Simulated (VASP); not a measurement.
Runs of VASP 6.6.1 on Al. The structure is that of space group I4/mmm (No. 139), or close to it. The cells are those of the table. 

```csv
cell,gap on the mesh (eV),pressure (GPa)
"a = 2.863, b = 2.863, c = 2.934 Å, angles 59.2, 59.2, 61.6°, 1 atom",none,(b)
"a = 2.900, b = 2.900, c = 3.005 Å, angles 58.8, 58.8, 62.4°, 1 atom",none,-4.8
"a = 2.935, b = 2.935, c = 3.005 Å, angles 59.2, 59.2, 61.6°, 1 atom",none,(a)
"a = 2.829, b = 2.829, c = 2.934 Å, angles 58.8, 58.8, 62.5°, 1 atom",none,0.0
"a = 2.866, b = 2.866, c = 3.005 Å, angles 58.4, 58.4, 63.2°, 1 atom",none,-3.1
```

Alike in all rows: task single point; level PBE; potentials or basis VASP PAW PBE potentials, release 64 (Al); no spin polarisation; k mesh 20 × 20 × 20; cutoff (eV) 520; smearing gaussian 0.15 eV.

Problem. Estimate the missing entries.

Solution. (a) -6.2; (b) -2.0.

Caveats: the cell stands under tension (at least some runs).

A gap of «none» marks levels without a gap at the run's occupations.

Time and hardware: 5 timed runs behind this (PBE single point) took 28 to 35 s of wall time each (median 29 s), on one MPI rank of Intel Xeon Platinum 8488C (Sapphire Rapids). Launch command: `mpirun -np 1 vasp_std > vasp.out`. The hosts were shared, so the times are rough.
